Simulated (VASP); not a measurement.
Runs of VASP 6.6.1 on MnO2. Symmetry: P4_2/mnm, No. 136, tetragonal system. Conventional cell: a = 4.400 Å, b = 4.400 Å, c = 2.870 Å, α = 90.00°, β = 90.00°, γ = 90.00°. Within 2.5 Å of Mn (site symmetry mmm) lie 6 O at 1.89 Å. O (site symmetry m2m) has 3 Mn at 1.89 Å and 1 O at 2.45 Å within 2.5 Å. 

| potentials or basis | fixed moment (μB) | cutoff (eV) | pressure (GPa) | moment (μB) | largest force (eV/Å) |
| --- | --- | --- | --- | --- | --- |
| VASP PAW PBE potentials, release 64 (Mn_pv, O) | 2.0 | 520 | 9.4 | 2.00 | 0.19 |
| VASP PAW PBE potentials, release 64 (Mn_pv, O) | 10.0 | 520 | 57.0 | 10.00 | 0.63 |
| VASP PAW PBE potentials, release 64 (Mn_pv, O) | 6.0 | 520 | (b) | 6.00 | 0.20 |
| VASP PAW PBE potentials, release 64 (Mn_sv, O) | - | 700 | (a) | 6.02 | 0.26 |
| VASP PAW PBE potentials, release 64 (Mn_pv, O) | 12.0 | 520 | 81.0 | 12.00 | 2.58 |

Alike in all rows: task single point; level PBE+U; spin collinear, ferromagnetic start; Mn d U = 5.9 eV; cell as given; k mesh 5 × 5 × 8; smearing gaussian 0.05 eV.

**Question.** Fill in the values left out.

**Answer.** (a) 11.2; (b) 15.8.

Caveats: the run started ferromagnetic, and an antiferromagnetic order may lie lower in energy; the total moment is fixed, so each spin has its own Fermi level and the state may be an excited one (at least some runs); the cell stands under pressure (at least some runs); the stress differs along the axes, from 54 to 64 GPa (at least some runs); the stress differs along the axes, from 14 to 19 GPa (at least some runs); the stress differs along the axes, from 70 to 102 GPa (at least some runs); forces of over 1 eV/Å act on the atoms, so gaps and moduli don't describe the material at rest (at least some runs).

The runs don't all hold the same shells in valence.

Timing: 5 timed runs behind this (PBE+U single point; inputs of 6 atoms) needed 98 s to 4.2 min of wall time each (median 2.1 min), on one MPI rank of AMD EPYC 9R45 (Zen 5) or Intel Xeon Platinum 8259CL (Skylake/Cascade Lake). Launch command: `mpirun -np 1 vasp_std > vasp.out`. The hosts were shared with other jobs, which can slow a run.
